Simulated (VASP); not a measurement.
Wanted: the native input for a VASP 6.6.1 run.

- Task: single point
- Functional: PBEsol
- Potentials or basis: VASP PAW PBE potentials, release 64 (Al, As)
- Cutoff: 500 eV
- k mesh: 4 × 4 × 4
- Occupations: gaussian, width 0.01 eV
- Spin: no spin polarisation
- Dipole correction: no
- Further INCAR settings: ALGO = Normal; EDIFF = 1e-06; NBANDS = 11

The structure of AlAs (gw) lies in POSCAR:

```
AlAs
1.0
   -0.0145656827      2.8233923818      2.8509932873
    2.8233923818     -0.0145656827      2.8509932873
    2.8088266992      2.8088266992      0.0000000000
Al As
1 1
Direct
   -0.0007879930     -0.0007879930      0.0007879930
    0.2507879930      0.2507879930      0.2492120070
```

These files were run (other wordings do the same):

INCAR

```
ALGO = Normal ; EDIFF = 1E-6
ENCUT = 500 ; GGA = PS
GGA_COMPAT = False ; ISIF = 2
ISMEAR = 0 ; LASPH = True
LCHARG = False ; LREAL = False
LWAVE = False ; NBANDS = 11
NELM = 120 ; PREC = Accurate
SIGMA = 0.01
```

KPOINTS

```
k-points
0
Gamma
  4 4 4
```

Potentials or basis: VASP PAW PBE potentials, release 64 (Al, As).

Launch:

```bash
$ cat potpaw_PBE.64/Al/POTCAR potpaw_PBE.64/As/POTCAR > POTCAR
$ mpirun -np 1 vasp_std > vasp.out
```

Results of the run:

The pressure is 0.9 GPa and the largest force is 0.003 eV/Å. The band gap on the k mesh is 1.21 eV, indirect (least direct gap 1.88 eV).

Caveat: the k points lie up to 0.48 Å⁻¹ apart; the PAW data sets were made with another functional, which shifts forces and pressure a little.

Wall time 9 s on 1 thread of Intel(R) Xeon(R) Platinum 8259CL CPU @ 2.50GHz (Skylake/Cascade Lake), on a shared host, peak memory 0.16 GiB.
